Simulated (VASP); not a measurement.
Set up this calculation in VASP 6.6.1, as the native input.

```
Task                   : single point
Functional             : LDA
Potentials or basis    : VASP PAW LDA potentials, release 64 (Mn_pv, O)
Cutoff                 : 520 eV
k mesh                 : 11 × 11 × 6
Occupations            : fermi-dirac, width 0.03 eV
Spin                   : no spin polarisation
Dipole correction      : no
Further INCAR settings : ALGO = Normal; EDIFF = 1e-06; NBANDS = 20
```

The structure of MnO2 lies in POSCAR:

```
MnO2
1.0
    2.5363671977      0.0000000000      0.0000000000
   -1.2681835988      2.1965584265      0.0000000000
    0.0000000000      0.0000000000      4.0855784404
Mn O
1 2
Direct
    0.0000000000      0.0000000000      0.5000000000
    0.6666666667      0.3333333333      0.2937074300
    0.3333333333      0.6666666667      0.7062925700
```

These files were run (other wordings do the same):

INCAR

```
PREC = Accurate
ENCUT = 520
EDIFF = 1E-6
ISMEAR = -1
SIGMA = 0.03
LREAL = F
LASPH = T
NELM = 60
ALGO = Normal
ISIF = 2
LWAVE = F
LCHARG = F
NBANDS = 20
```

KPOINTS

```
regular mesh
0
Gamma
  11 11 6
```

Potentials or basis: VASP PAW LDA potentials, release 64 (Mn_pv, O).

Command:

```console
$ cat potpaw_LDA.64/Mn_pv/POTCAR potpaw_LDA.64/O/POTCAR > POTCAR
$ mpirun -np 1 vasp_std > vasp.out
```

Results of the run:

```
Pressure               : 126.6 GPa
Largest force          : 7.748 eV/Å
Band gap on the k mesh : zero (an odd number of electrons rules out a gap without spin polarisation)
```

Caveat: the cell stands under pressure; an odd number of electrons without spin polarisation forces a metal; a magnetic or distorted state may lie lower; the run has no spin polarisation; semilocal functionals often make such compounds metallic where correlation or magnetic order opens a gap, which also shifts bond lengths.

Wall time 27 s on 1 thread of AMD EPYC 7R13 Processor (Zen 3) (shared host), peak memory 0.12 GiB.
